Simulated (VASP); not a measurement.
# Sr3Pb in VASP: notebook, part 2 of 2

VASP 6.6.1. The steps go on from the part before.

**4. Single point, LDA**

INCAR

```
SYSTEM = Sr3Pb
ALGO     = Normal         ! electronic algorithm
EDIFF    = 1E-6           ! SCF threshold, eV
ENCUT    = 500            ! plane-wave cutoff, eV
GGA      = CA             ! functional
GGA_COMPAT= .FALSE.      
ISIF     = 2              ! what is computed and relaxed
ISMEAR   = -1             ! smearing method
LASPH    = .TRUE.         ! aspherical terms in the spheres
LCHARG   = .TRUE.         ! write CHGCAR
LELF     = .TRUE.         ! ELF
LREAL    = .FALSE.        ! projectors in reciprocal space
LVHAR    = .TRUE.       
LWAVE    = .FALSE.        ! write WAVECAR
NBANDS   = 30             ! bands
NELM     = 120            ! most SCF steps
PREC     = Accurate       ! precision mode
SIGMA    = 0.01           ! smearing width, eV
```

KPOINTS

```
k-points
0
G
  2 2 2
  0 0 0
```

POSCAR

```
Sr3Pb
1.0
    5.4109010000      0.0000000000      0.0000000000
    0.0000000000      5.4109010000      0.0000000000
    0.0000000000      0.0000000000      5.4109010000
Sr Pb
3 1
Direct
    0.5000658196      0.0028031863      0.5002259989
   -0.0036293444      0.5069864843      0.5072176667
    0.4959518202      0.4935518236     -0.0057046328
    0.0032187991     -0.0014130294     -0.0007353652
```

Potentials or basis: VASP PAW LDA potentials, release 64 (Sr_sv, Pb_d).

The run is started by

```console
cat potpaw_LDA.64/Sr_sv/POTCAR potpaw_LDA.64/Pb_d/POTCAR > POTCAR
mpirun -np 1 vasp_std > vasp.out
```

OUTCAR:

```text
SYSTEM = Sr3Pb
   EDIFF = 1E-6
   ENCUT = 500
   GGA = CA
   ISIF = 2
   ISMEAR = -1
   LASPH = .TRUE.
   LREAL = .FALSE.
   NELM = 120
   PREC = Accurate

 ion  position               nearest neighbor table
   1  0.500  0.003  0.500-   3 3.77   2 3.80   4 3.81   3 3.81   4 3.82   2 3.82   2 3.83   4 3.83
                             3 3.84   4 3.84   2 3.86   3 3.88
   2  0.996  0.507  0.507-   4 3.76   3 3.78   3 3.78   1 3.80   1 3.82   4 3.83   1 3.83   4 3.83
                             1 3.86   3 3.87   3 3.88   4 3.89
   3  0.496  0.494  0.994-   1 3.77   2 3.78   4 3.78   2 3.78   1 3.81   4 3.82   4 3.84   1 3.84
                             4 3.87   2 3.87   2 3.88   1 3.88
   4  0.003  0.999  0.999-   2 3.76   3 3.78   1 3.81   1 3.82   3 3.82   2 3.83   2 3.83   1 3.83
                             3 3.84   1 3.84   3 3.87   2 3.89

  LATTYP: Found a simple cubic cell.
 ALAT       =     5.4109010000

  Lattice vectors:

 A1 = (   5.4109010000,   0.0000000000,   0.0000000000)
 A2 = (   0.0000000000,   5.4109010000,   0.0000000000)
 A3 = (   0.0000000000,   0.0000000000,   5.4109010000)

Analysis of symmetry for initial positions (statically):
=====================================================================
 Subroutine PRICEL returns:
 Original cell was already a primitive cell.

 Routine SETGRP: Setting up the symmetry group for a
 simple cubic supercell.

 Subroutine GETGRP returns: Found  1 space group operations
 (whereof  1 operations were pure point group operations)
 out of a pool of 48 trial point group operations.

The static configuration has the point symmetry C_1 .

Analysis of symmetry for dynamics (positions and initial velocities):
=====================================================================
 Subroutine PRICEL returns:
 Original cell was already a primitive cell.

 Routine SETGRP: Setting up the symmetry group for a
 simple cubic supercell.

 Subroutine GETGRP returns: Found  1 space group operations
 (whereof  1 operations were pure point group operations)
 out of a pool of 48 trial point group operations.

The dynamic configuration has the point symmetry C_1 .

 Subroutine INISYM returns: Found  1 space group operations
 (whereof  1 operations are pure point group operations),
 and found     1 'primitive' translations

----------------------------------------------------------------------------------------

                                     Primitive cell

  volume of cell :     158.4195

  direct lattice vectors                    reciprocal lattice vectors
     5.410901000  0.000000000  0.000000000     0.184812104  0.000000000  0.000000000
     0.000000000  5.410901000  0.000000000     0.000000000  0.184812104  0.000000000
     0.000000000  0.000000000  5.410901000     0.000000000  0.000000000  0.184812104

  length of vectors
     5.410901000  5.410901000  5.410901000     0.184812104  0.184812104  0.184812104

  position of ions in fractional coordinates (direct lattice)
     0.500065820  0.002803186  0.500225999
     0.996370656  0.506986484  0.507217667
     0.495951820  0.493551824  0.994295367
     0.003218799  0.998586971  0.999264635

  ion indices of the primitive-cell ions
   primitive index   ion index
                 1           1
[... 25 lines left out ...]
 Subroutine IBZKPT returns following result:
 ===========================================

 Found      8 irreducible k-points:

 Following reciprocal coordinates:
            Coordinates               Weight
  0.000000  0.000000  0.000000      1.000000
  0.500000  0.000000  0.000000      1.000000
  0.000000  0.500000  0.000000      1.000000
  0.000000  0.000000  0.500000      1.000000
  0.500000  0.500000  0.000000      1.000000
  0.000000  0.500000  0.500000      1.000000
  0.500000  0.000000  0.500000      1.000000
  0.500000  0.500000  0.500000      1.000000
   k-points           NKPTS =      8   k-points in BZ     NKDIM =      8   number of bands    NBANDS=     30
   number of dos      NEDOS =    301   number of ions     NIONS =      4
   total plane-waves  NPLWV =  64000
   dimension x,y,z NGX =    40 NGY =   40 NGZ =   40
   dimension x,y,z NGXF=    80 NGYF=   80 NGZF=   80
   ions per type =               3   1
   NGX,Y,Z   is equivalent  to a cutoff of  12.29, 12.29, 12.29 a.u.
   NGXF,Y,Z  is equivalent  to a cutoff of  24.58, 24.58, 24.58 a.u.
 SYSTEM =  Sr3Pb
   PREC   = accura    normal or accurate (medium, high low for compatibility)
   ISTART =      0    job   : 0-new  1-cont  2-samecut
   ICHARG =      2    charge: 1-file 2-atom 10-const
   ISPIN  =      1    spin polarized calculation?
   LNONCOLLINEAR =      F non collinear calculations
   LSORBIT =      F    spin-orbit coupling
   LASPH  =      T    aspherical Exc in radial PAW
   ENCUT  =  500.0 eV  36.75 Ry    6.06 a.u.   9.87  9.87  9.87*2*pi/ulx,y,z
   NELM   =    120;   NELMIN=  2; NELMDL= -5     # of ELM steps
   EDIFF  = 0.1E-05   stopping-criterion for ELM
   LREAL  =      F    real-space projection
   EDIFFG = 0.1E-04   stopping-criterion for IOM
   NSW    =      0    number of steps for IOM
   IBRION =     -1    ionic relax: 0-MD 1-quasi-New 2-CG
   NFREE  =      0    steps in history (QN), initial steepest desc. (CG)
   ISIF   =      2    stress and relaxation
   ISYM   =      2    0-nonsym 1-usesym 2-fastsym
   POTIM  = 0.5000    time-step for ionic-motion
   TEBEG  =    0.0;   TEEND  =   0.0 temperature during run
   PSTRESS=    0.0 pullay stress
   NELECT =      44.0000    total number of electrons
   NUPDOWN=      -1.0000    fix difference up-down
   EMIN   =  10.00;   EMAX   =-10.00  energy-range for DOS
   EFERMI =   0.00;   METHOD = LEGACY
   ISMEAR =    -1;   SIGMA  =   0.01  broadening in eV -4-tet -1-fermi 0-gaus
   EFERMI_NEDOS =   21; number of points for ismear=-14 and -15
   IALGO  =     38    algorithm
   IMIX   =      4    mixing-type and parameters
     AMIX     =   0.40;   BMIX     =  1.00
     AMIX_MAG =   1.60;   BMIX_MAG =  1.00
  volume/ion in A,a.u.               =      39.60       267.27
  Fermi-wavevector in a.u.,A,eV,Ry     =   1.068127  2.018467 15.522816  1.140895
  Thomas-Fermi vector in A             =   2.203765
   LORBIT       =      0    0 simple, 1 ext, 2 COOP (PROOUT), +10 PAW based schemes
   GGA     = CA    functional components
   LHFCALC =     F    Hartree Fock is set to
   AEXX    =    0.0000 exact exchange contribution
   IVDW    =     0    specifies the selected vdW correction
   LEPSILON=     F    determine dielectric tensor
   LRPA    =     F    only Hartree local field effects (RPA)
 non-spin polarized calculation
  energy-cutoff  :      500.00
  volume of cell :      158.42
 maximum number of plane-waves:      4068
 NGX is ok and might be reduce to    40
   NGX = 19   NGY = 19   NGZ = 19

 number of electron      44.0000003 magnetization

 Free energy of the ion-electron system (eV)
  ---------------------------------------------------
  ext. energy  EPLUGINS =         0.00000000
  ---------------------------------------------------
  free energy    TOTEN  =       -10.98536719 eV

  energy without entropy =      -10.98071880  energy(sigma->0) =      -10.98304300

 E-fermi :   2.8912     XC(G=0):  -8.7633

 val. band max:        2.5230199861   @ k =   0.0000   0.5000   0.0000
 cond. band min:       2.8945890470   @ k =   0.0000   0.0000   0.0000
 fundamental gap:      0.3715690610
 Fermi energy:         2.8911612005

 k-point     1 :       0.0000    0.0000    0.0000
  band No.  band energies     occupation
      1     -32.9687      2.00000
      2     -32.9068      2.00000
      3     -32.9064      2.00000
      4     -15.2626      2.00000
      5     -15.2619      2.00000
      6     -15.2609      2.00000
[... 253 lines left out ...]
     29       5.5513      0.00000
     30       6.3619      0.00000

------------------------ aborting loop because EDIFF is reached ----------------------------------------

  FORCE on cell =-STRESS in cart. coord.  units (eV):
  Direction    XX          YY          ZZ          XY          YZ          ZX
  --------------------------------------------------------------------------------------
  -------------------------------------------------------------------------------------
  Total       -1.7207771     -1.8215683     -1.8378165      0.0010012      0.0159251     -0.0006022
  in kB      -17.4030926    -18.4224456    -18.5867714      0.0101258      0.1610585     -0.0060908
  external PRESSURE =     -18.1374366 kB  Pullay stress =       0.0000000 kB

 VOLUME and BASIS-vectors are now :
 -----------------------------------------------------------------------------
  energy-cutoff  :      500.00
  volume of cell :      158.42
      direct lattice vectors                 reciprocal lattice vectors
     5.410901000  0.000000000  0.000000000     0.184812104  0.000000000  0.000000000
     0.000000000  5.410901000  0.000000000     0.000000000  0.184812104  0.000000000
     0.000000000  0.000000000  5.410901000     0.000000000  0.000000000  0.184812104

 POSITION                                       TOTAL-FORCE (eV/Angst)
 -----------------------------------------------------------------------------------
      2.70581      0.01517      2.70667        -0.066146     -0.059392     -0.045790
      5.39126      2.74325      2.74450         0.046372      0.012255     -0.074514
      2.68355      2.67056      5.38003        -0.049060      0.062858      0.197928
      0.01742      5.40326      5.40692         0.068834     -0.015721     -0.077625
 -----------------------------------------------------------------------------------
    total drift:                               -0.000282      0.000191      0.000060

  FREE ENERGIE OF THE ION-ELECTRON SYSTEM (eV)
  ---------------------------------------------------
  free  energy   TOTEN  =       -10.9853671891 eV

  energy  without entropy=      -10.9807188039  energy(sigma->0) =      -10.98304300
```

It took 28 s on 1 thread of Intel Xeon (Emerald Rapids), shared host; peak memory 0.21 GiB.

What came out:

```yaml
Free_energy: -10.9854 eV
Pressure: -1.8 GPa
Largest_force: 0.213 eV/Å
Band_gap_on_the_k_mesh: zero (bands 22 and 23 overlap by 0.53 eV)
```

Forces in eV/Å, atoms in the order of the input:
```
Sr  -0.066 -0.059 -0.046
Sr   0.046  0.012 -0.075
Sr  -0.049  0.063  0.198
Pb   0.069 -0.016 -0.078
```

Levels at points of the mesh, in eV from the Fermi level:
```
           k point  band 19  band 20  band 21  band 22  band 23  band 24  band 25  band 26
(0.00, 0.00, 0.00)    -2.11     0.00     0.01     0.01     0.14     0.14     0.84     0.84
(0.50, 0.00, 0.00)    -2.88    -0.59    -0.58    -0.37     0.77     1.23     1.27     1.88
(0.00, 0.50, 0.00)    -2.88    -0.58    -0.58    -0.37     0.76     1.24     1.26     1.87
(0.00, 0.00, 0.50)    -2.88    -0.58    -0.58    -0.37     0.77     1.23     1.27     1.88
(0.50, 0.50, 0.00)    -2.03    -2.02    -0.77    -0.50     1.28     1.31     1.31     2.16
(0.00, 0.50, 0.50)    -2.03    -2.03    -0.76    -0.50     1.28     1.31     1.32     2.15
(0.50, 0.00, 0.50)    -2.03    -2.02    -0.76    -0.50     1.28     1.32     1.32     2.15
(0.50, 0.50, 0.50)    -0.94    -0.94    -0.93    -0.52    -0.52    -0.51     1.14     2.61
```

Caveat: the k points lie up to 0.58 Å⁻¹ apart, too coarse for converged energies and pressures of a metal; spin-orbit coupling is left out, which moves the levels of the heavy elements.

**5. Summary**

```csv
cell,gap on the mesh (eV),pressure (GPa),largest force (eV/Å)
"as given, atomic positions A",none,-1.8,-
"as given, atomic positions B",none,-1.8,0.24
"as given, atomic positions C",none,-1.8,0.21
```

Alike in all rows: task single point; level LDA; potentials or basis VASP PAW LDA potentials, release 64 (Sr_sv, Pb_d); no spin polarisation; k mesh 2 × 2 × 2; cutoff (eV) 500; smearing fermi-dirac 0.01 eV.

Caveats: all runs use coarse meshes; spin-orbit coupling is left out, which moves the levels of the heavy elements.

Total energies depend on the potentials used, so only differences within one code and one set of settings carry meaning.

The gap in the log of VASP goes by the Fermi energy; the results here count the filled bands.